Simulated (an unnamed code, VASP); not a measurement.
**MnF2: VASP beside the unnamed code**

The input INCAR:

```
SYSTEM = MnF2
PREC = Accurate ; ENCUT = 520
EDIFF = 1E-6 ; ISMEAR = 0
SIGMA = 0.05 ; LREAL = .False.
LASPH = .True. ; NELM = 150
ALGO = Normal ; ISIF = 2
LWAVE = .False. ; LCHARG = .True.
ISPIN = 2 ; MAGMOM = 2.81 0.94 -0.01 0.03 -0.01 0.03
LORBIT = 11 ; LMAXMIX = 4
LDAU = .True. ; LDAUTYPE = 2
LDAUL = 2 -1 ; LDAUU = 4 0
LDAUJ = 0 0 ; LDAUPRINT = 1
GGA = PS ; LELF = .True.
LVHAR = .True. ; NBANDS = 40
```

KPOINTS

```
regular mesh
0
Gamma
  4 4 6
  0 0 0
```

Contents of POSCAR:

```
MnF2
1.0
    4.8733996600      0.0000000000      0.0000000000
    0.0000000000      4.8733996600      0.0000000000
    0.0000000000      0.0000000000      3.3098997700
Mn F
2 4
Direct
    0.0000000000      0.0000000000      0.0000000000
    0.5000000000      0.5000000000      0.5000000000
    0.3050000000      0.3050000000      0.0000000000
    0.1950000000      0.8050000000      0.5000000000
    0.6950000000      0.6950000000      0.0000000000
    0.8050000000      0.1950000000      0.5000000000
```

Input for the unnamed code:

```yaml
crystal:
  lattice:
    - [4.87339966, 0.0, 0.0]
    - [0.0, 4.87339966, 0.0]
    - [0.0, 0.0, 3.30989977]
  atoms:
    - { symbol: Mn, position: [0.0, 0.0, 0.0], spin: 3.0 }
    - { symbol: Mn, position: [0.5, 0.5, 0.5], spin: 1.0 }
    - { symbol: F, position: [0.305, 0.305, 0.0] }
    - { symbol: F, position: [0.195, 0.805, 0.5] }
    - { symbol: F, position: [0.695, 0.695, 0.0] }
    - { symbol: F, position: [0.805, 0.195, 0.5] }
basis:
  ecutwfc: 420
  ecutrho_ratio: 4
kpoints:
  mp_grid: { grid: [4, 4, 6] }
hamiltonian:
  xc: pbesol
  hubbard:
    sites:
      - { site: 0, l: d, u_eff: 4.0, starting_ns: [{ spin: up, occupation_matrix: s0up }, { spin: down, occupation_matrix: s0down }] }
      - { site: 1, l: d, u_eff: 4.0, starting_ns: [{ spin: up, occupation_matrix: s1up }, { spin: down, occupation_matrix: s1down }] }
    occupation_matrices:
      s0up:
        matrix:
          - [0.97, 0.0, 0.0, 0.0, 0.0]
          - [0.0, 0.25587, 0.0, 0.0, -0.41042]
          - [0.0, 0.0, 0.97, 0.0, 0.0]
          - [0.0, 0.0, 0.0, 0.97, 0.0]
          - [0.0, -0.41042, 0.0, 0.0, 0.73413]
      s0down:
        matrix:
          - [0.25587, -0.41042, 0.0, 0.0, 0.0]
          - [-0.41042, 0.73413, 0.0, 0.0, 0.0]
          - [0.0, 0.0, 0.02, 0.0, 0.0]
          - [0.0, 0.0, 0.0, 0.02, 0.0]
          - [0.0, 0.0, 0.0, 0.0, 0.02]
      s1up:
        matrix:
          - [0.25587, 0.0, -0.41042, 0.0, 0.0]
          - [0.0, 0.25587, 0.0, 0.0, 0.41042]
          - [-0.41042, 0.0, 0.73413, 0.0, 0.0]
          - [0.0, 0.0, 0.0, 0.97, 0.0]
          - [0.0, 0.41042, 0.0, 0.0, 0.73413]
      s1down:
        matrix:
          - [0.97, 0.0, 0.0, 0.0, 0.0]
          - [0.0, 0.02, 0.0, 0.0, 0.0]
          - [0.0, 0.0, 0.25587, 0.41042, 0.0]
          - [0.0, 0.0, 0.41042, 0.73413, 0.0]
          - [0.0, 0.0, 0.0, 0.0, 0.02]
    ns_hold: { iters: 5 }
scf:
  occupations: { method: gaussian, width: 0.05 }
  lower_state_search: "off"
  max_iter: 150
output:
  forces: true
  stress: true
  eigenvalues: true
  populations: true
  hubbard: { sites: [{ site: 0, l: d }, { site: 1, l: d }] }
magnetization:
  spin_polarized: true
```

Alike in both runs: task single point; functional PBEsol; k mesh 4 × 4 × 6; occupations gaussian, width 0.05 eV; collinear spin; Hubbard terms Mn d U = 4.0 eV.

```csv
,VASP,unnamed code
version,VASP 6.6.1,unnamed code
potentials or method,"VASP PAW PBE potentials, release 64 (Mn_pv, F)","scalar-relativistic, plane waves, PAW"
plane-wave cutoff (eV),520,420
valence electrons in the cell,54,58
```

```csv
,VASP,unnamed code,unnamed code less VASP
gap on the k mesh at the Fermi level (eV),2.25,2.57,+0.316
least direct gap on the mesh (eV),2.25,2.82,+0.571
pressure (GPa),0.6,-5.3,-5.96
"traceless stress, the component that is largest in VASP (GPa)",-0.12,0.00,+0.115
rms of the force components (eV/Å),0.004,0.115,+0.1114
net moment per atom (μB),1.67,0.67,-1.000
size of the moment on the site where the two differ most (μB),4.68,0.86,-3.830
```

The net moments are unlike, so the other rows may belong to different states. VASP's potentials were made for PBE, not for PBEsol. Site moments also hang on the region over which each program counts them. The programs project onto different local orbitals, so the same U acts differently, and such runs can settle in different states. Atom by atom the forces differ by 0.117 eV/Å (rms over components). VASP's potentials hold 54 valence electrons a cell and the unnamed code's 58, so a difference there can come from the potentials and not from the codes. The unnamed code's warnings: specified occupation not kept, symmetry narrowed by occupation matrices.

Run times:

|  | VASP | unnamed code |
| --- | --- | --- |
| wall time | not given | 58 s |
| run on | 1 core | 4 threads |
| processor | Intel Xeon Platinum 8488C (Sapphire Rapids) | Intel Xeon Platinum 8488C (Sapphire Rapids) |
| launch command | `mpirun -np 1 vasp_std > vasp.out` | `dft run input.yaml --threads 4 --pin off --max-ram 6144MiB --backend cpu --events-out ev --progress --plain --runs-dir out` |

Each run was timed once on a host shared with other jobs, which can slow it. A time includes anything else that the run computed. The unnamed code was a development build.
